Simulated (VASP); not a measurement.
Input of a VASP 6.6.1 run:

INCAR

```
PREC = Accurate
ENCUT = 520
EDIFF = 1E-6
ISMEAR = 0
SIGMA = 0.05
LREAL = False
LASPH = True
NELM = 80
ALGO = Normal
ISIF = 2
LWAVE = False
LCHARG = False
GGA = PS
NBANDS = 20
```

KPOINTS

```
Automatic mesh
0
Gamma
  12 12 2
```

The input POSCAR:

```
WS2
1.0
    3.1457762098      0.0000000000      0.0000000000
   -1.5728881049      2.7651869440      0.0000000000
    0.0000000000      0.0000000000     16.9534209708
W S
1 2
Direct
    0.3333333333      0.6666666667      0.0000000000
    0.6666666667      0.3333333333      0.9075761480
    0.6666666667      0.3333333333      0.0924238520
```

Potentials or basis: VASP PAW PBE potentials, release 64 (W_sv, S).

The run is started by

```console
$ cat potpaw_PBE.64/W_sv/POTCAR potpaw_PBE.64/S/POTCAR > POTCAR
$ mpirun -np 1 vasp_std > vasp.out
```

Q: Predict the largest force.

A: 0.159 eV/Å.

Q: Predict the band gap on the k mesh.

A: 1.85 eV.

Forces on the atoms (eV/Å):
```
W    0.000  0.098  0.000
S    0.000 -0.049  0.151
S    0.000 -0.049 -0.151
```

Caveat: the cell differs from its parent crystal (strain +0.0150 x Voigt [0, 1, 0, 0, 0, 0]); there is no dipole correction, which matters where the two faces differ; the PAW data sets were made with another functional, which shifts forces and pressure a little; spin-orbit coupling is left out, which moves the levels of the heavy elements.

Run time: the PBEsol single point behind this (3 atoms in its input) needed 7.2 min of wall time on one MPI rank of AMD EPYC (Zen 3). The host was shared with other jobs, which can slow a run.
